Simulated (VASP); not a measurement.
# Zn (P6_3/mmc) in VASP: single point with PBEsol

Aim: the single point of Zn with PBEsol.

Everything below comes from runs of VASP 6.6.1. Logs are shortened: lines on timing, memory, paths and dates and some standing lists are left out, and cuts for length are marked.

## 1. The cell of the first run

Symmetry: P6_3/mmc, No. 194, hexagonal system. The conventional cell has a = 2.590 Å, b = 2.590 Å, c = 4.913 Å, α = 90.00°, β = 90.00°, γ = 120.00°. Within 3.4 Å of Zn (site symmetry -6m2) lie 12 Zn at 2.59 to 2.88 Å.

## 2. Single point, PBEsol

POSCAR reads:

```
Zn
1.0
    2.5898649850      0.0000000000      0.0000000000
   -1.2949324925      2.2428888694      0.0000000000
    0.0000000000      0.0000000000      4.9131099923
Zn
2
Direct
    0.3333333333      0.6666666667      0.7500000000
    0.6666666667      0.3333333333      0.2500000000
```

INCAR.step1 reads:

```
SYSTEM = Zn
ALGO = Normal
EDIFF = 1E-7
ENCUT = 520
GGA = PS
ISIF = 2
ISMEAR = 0
LASPH = .TRUE.
LCHARG = .TRUE.
LREAL = .FALSE.
LWAVE = .FALSE.
NBANDS = 19
NELM = 100
PREC = Accurate
SIGMA = 0.05
```

KPOINTS.step1 reads:

```
k-points
0
G
  18 18 8
  0 0 0
```

INCAR.step2 reads:

```
SYSTEM = Zn
ALGO = Normal
EDIFF = 1E-7
ENCUT = 520
GGA = PS
ICHARG = 11
ISIF = 2
ISMEAR = -5
LASPH = .TRUE.
LCHARG = .FALSE.
LORBIT = 11
LREAL = .FALSE.
LWAVE = .FALSE.
NEDOS = 1001
NELM = 100
PREC = Accurate
SIGMA = 0.05
```

KPOINTS.step2 reads:

```
k-points
0
G
  27 27 12
  0 0 0
```

Potentials or basis: VASP PAW PBE potentials, release 64 (Zn).

Started as:

```bash
cat potpaw_PBE.64/Zn/POTCAR > POTCAR
cp INCAR.step1 INCAR
cp KPOINTS.step1 KPOINTS
mpirun -np 1 vasp_std > vasp.out
cp INCAR.step2 INCAR
cp KPOINTS.step2 KPOINTS
mpirun -np 1 vasp_std > vasp.out
```

OUTCAR:

```text
SYSTEM = Zn
   EDIFF = 1E-7
   ENCUT = 520
   GGA = PS
   ICHARG = 11
   ISIF = 2
   ISMEAR = -5
   LASPH = .TRUE.
   LORBIT = 11
   LREAL = .FALSE.
   NELM = 100
   PREC = Accurate

 ion  position               nearest neighbor table
   1  0.333  0.667  0.750-   2 2.88   2 2.88   2 2.88   2 2.88   2 2.88   2 2.88
   2  0.667  0.333  0.250-   1 2.88   1 2.88   1 2.88   1 2.88   1 2.88   1 2.88

  LATTYP: Found a hexagonal cell.
 ALAT       =     2.5898649850
 C/A-ratio  =     1.8970525571

  Lattice vectors:

 A1 = (   2.5898649850,   0.0000000000,   0.0000000000)
 A2 = (  -1.2949324925,   2.2428888694,   0.0000000000)
 A3 = (   0.0000000000,   0.0000000000,   4.9131099923)

Analysis of symmetry for initial positions (statically):
=====================================================================
 Subroutine PRICEL returns:
 Original cell was already a primitive cell.

 Routine SETGRP: Setting up the symmetry group for a
 hexagonal supercell.

 Subroutine GETGRP returns: Found 24 space group operations
 (whereof 12 operations were pure point group operations)
 out of a pool of 24 trial point group operations.

The static configuration has the point symmetry D_3d.
 The point group associated with its full space group is D_6h.

Analysis of symmetry for dynamics (positions and initial velocities):
=====================================================================
 Subroutine PRICEL returns:
 Original cell was already a primitive cell.

 Routine SETGRP: Setting up the symmetry group for a
 hexagonal supercell.

 Subroutine GETGRP returns: Found 24 space group operations
 (whereof 12 operations were pure point group operations)
 out of a pool of 24 trial point group operations.

The dynamic configuration has the point symmetry D_3d.
 The point group associated with its full space group is D_6h.

 Subroutine INISYM returns: Found 24 space group operations
 (whereof 12 operations are pure point group operations),
 and found     1 'primitive' translations

----------------------------------------------------------------------------------------

                                     Primitive cell

  volume of cell :      28.5392

  direct lattice vectors                    reciprocal lattice vectors
     2.589864985  0.000000000  0.000000000     0.386120514  0.222926783  0.000000000
    -1.294932493  2.242888869  0.000000000     0.000000000  0.445853566  0.000000000
[... 94 lines left out ...]
   ISYM   =      2    0-nonsym 1-usesym 2-fastsym
   POTIM  = 0.5000    time-step for ionic-motion
   TEBEG  =    0.0;   TEEND  =   0.0 temperature during run
   PSTRESS=    0.0 pullay stress
   NELECT =      24.0000    total number of electrons
   NUPDOWN=      -1.0000    fix difference up-down
   EMIN   =  10.00;   EMAX   =-10.00  energy-range for DOS
   EFERMI =   0.00;   METHOD = LEGACY
   ISMEAR =    -5;   SIGMA  =   0.05  broadening in eV -4-tet -1-fermi 0-gaus
   EFERMI_NEDOS =   21; number of points for ismear=-14 and -15
   IALGO  =     38    algorithm
   IMIX   =      4    mixing-type and parameters
     AMIX     =   0.40;   BMIX     =  1.00
     AMIX_MAG =   1.60;   BMIX_MAG =  1.00
  volume/ion in A,a.u.               =      14.27        96.30
  Fermi-wavevector in a.u.,A,eV,Ry     =   1.545248  2.920095 32.487864  2.387791
  Thomas-Fermi vector in A             =   2.650653
   LORBIT       =     11    0 simple, 1 ext, 2 COOP (PROOUT), +10 PAW based schemes
   GGA     = PS    functional components
   LHFCALC =     F    Hartree Fock is set to
   AEXX    =    0.0000 exact exchange contribution
   IVDW    =     0    specifies the selected vdW correction
   LEPSILON=     F    determine dielectric tensor
   LRPA    =     F    only Hartree local field effects (RPA)
 non-spin polarized calculation
 Fermi weights with tetrahedron method with Bloechl corrections
  energy-cutoff  :      520.00
  volume of cell :       28.54
 maximum number of plane-waves:       787
 NGX is ok and might be reduce to    20

 number of electron      24.0000004 magnetization

 Free energy of the ion-electron system (eV)
  ---------------------------------------------------
  ext. energy  EPLUGINS =         0.00000000
  ---------------------------------------------------
  free energy    TOTEN  =        -3.16788932 eV

  energy without entropy =       -3.16788932  energy(sigma->0) =       -3.16788932

 E-fermi :   3.3348     XC(G=0): -12.0350

 val. band max:        3.6509333938   @ k =   0.3333   0.3333   0.0833
 cond. band min:       3.2870297546   @ k =   0.2963   0.0370   0.0000
 fundamental gap:     -0.3639036392
 Fermi energy:         3.3347558581

 k-point     1 :       0.0000    0.0000    0.0000
  band No.  band energies     occupation
      1      -7.5409      2.00000
      2      -5.5483      2.00000
      3      -4.7229      2.00000
      4      -4.4387      2.00000
      5      -4.4387      2.00000
      6      -4.3872      2.00000
[... 433 lines left out ...]
      3      -4.9200      2.00000
      4      -4.4153      2.00000
      5      -4.3372      2.00000
      6      -4.2132      2.00000
[... 8 lines left out ...]
     15      10.8010      0.00000
     16      11.9499      0.00000

 [... further k-points ...]

------------------------ aborting loop because EDIFF is reached ----------------------------------------

  FORCE on cell =-STRESS in cart. coord.  units (eV):
  Direction    XX          YY          ZZ          XY          YZ          ZX
  --------------------------------------------------------------------------------------
  -------------------------------------------------------------------------------------
  Total        0.1345044      0.1345044      0.0025943      0.0000000      0.0000000      0.0000000
  in kB        7.5510204      7.5510204      0.1456447      0.0000000      0.0000000      0.0000000
  external PRESSURE =       5.0825619 kB  Pullay stress =       0.0000000 kB

 VOLUME and BASIS-vectors are now :
 -----------------------------------------------------------------------------
  energy-cutoff  :      520.00
  volume of cell :       28.54
      direct lattice vectors                 reciprocal lattice vectors
     2.589864985  0.000000000  0.000000000     0.386120514  0.222926783  0.000000000
    -1.294932493  2.242888869  0.000000000     0.000000000  0.445853566  0.000000000
     0.000000000  0.000000000  4.913109992     0.000000000  0.000000000  0.203537067

 POSITION                                       TOTAL-FORCE (eV/Angst)
 -----------------------------------------------------------------------------------
     -0.00000      1.49526      3.68483        -0.000000      0.000000      0.000000
      1.29493      0.74763      1.22828         0.000000      0.000000      0.000000
 -----------------------------------------------------------------------------------
    total drift:                                0.000000     -0.000000      0.000000

  FREE ENERGIE OF THE ION-ELECTRON SYSTEM (eV)
  ---------------------------------------------------
  free  energy   TOTEN  =        -3.1678893155 eV

  energy  without entropy=       -3.1678893155  energy(sigma->0) =       -3.16788932

 total charge

# of ion       s       p       d       tot
------------------------------------------
    1        0.606   0.500   9.722  10.828
    2        0.606   0.500   9.722  10.828
--------------------------------------------------
tot          1.211   1.000  19.445  21.656
```

OUTCAR.step1:

```text
SYSTEM = Zn
   EDIFF = 1E-7
   ENCUT = 520
   GGA = PS
   ISIF = 2
   ISMEAR = 0
[... 754 lines left out ...]
     -0.00000      1.49526      3.68483         0.000000     -0.000000      0.000000
      1.29493      0.74763      1.22828        -0.000000      0.000000      0.000000
 -----------------------------------------------------------------------------------
    total drift:                                0.000000     -0.000000      0.000000

  FREE ENERGIE OF THE ION-ELECTRON SYSTEM (eV)
  ---------------------------------------------------
  free  energy   TOTEN  =        -3.1711314718 eV

  energy  without entropy=       -3.1705485743  energy(sigma->0) =       -3.17084002
```

It took 79 s on 1 thread of Intel Xeon 6975P-C (Granite Rapids), shared host; peak memory 0.31 GiB.

Results:

| Quantity | Value |
| --- | --- |
| Valence electrons inside the program's atomic spheres | Zn 10.83 |

Levels at points of the mesh, in eV from the Fermi level:
| k point | band 10 | band 11 | band 12 | band 13 | band 14 | band 15 |
| --- | --- | --- | --- | --- | --- | --- |
| (0.00, 0.00, 0.00) | -7.10 | -7.10 | -4.01 | -3.17 | 13.51 | 17.37 |
| (0.00, 0.00, 0.50) | -7.19 | -7.19 | -7.19 | 4.43 | 4.43 | 20.13 |

Caveat: the PAW data sets were made with another functional, which shifts forces and pressure a little.
